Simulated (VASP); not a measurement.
GaP, 2 atoms in the cell. It takes space group F-43m (No. 216, cubic). Conventional cell: a = 5.437 Å, b = 5.437 Å, c = 5.437 Å, α = 90.00°, β = 90.00°, γ = 90.00°. Within 3.1 Å of Ga (site symmetry -43m) lie 4 P at 2.35 Å. P (site symmetry -43m) has 4 Ga at 2.35 Å within 3.1 Å. 

* Program: VASP 6.6.1
* Task: single point
* Functional: r2SCAN
* Dispersion: rVV10
* Potentials or basis: VASP PAW PBE potentials, release 64 (Ga_d, P)
* Cutoff: 550 eV
* k mesh: 10 × 10 × 10
* Occupations: gaussian, width 0.02 eV
* Spin: no spin polarisation
* Dipole correction: no
* Further INCAR settings: ALGO = Normal; EDIFF = 1e-06; NBANDS = 16

Potentials or basis: VASP PAW PBE potentials, release 64 (Ga_d, P).

Launch:

```bash
$ cat potpaw_PBE.64/Ga_d/POTCAR potpaw_PBE.64/P/POTCAR > POTCAR
$ cp INCAR.step1 INCAR
$ mpirun -np 1 vasp_std > vasp.out
$ cp INCAR.step2 INCAR
$ mpirun -np 1 vasp_std > vasp.out
```

Hardware: 1 thread of Intel Xeon 8481C, on a shared host.

Task: How long does it take, and how much memory?

Result: It took 3 min on 1 thread of Intel Xeon 8481C (shared host), peak memory 0.3 GiB. Counts: k points 47.
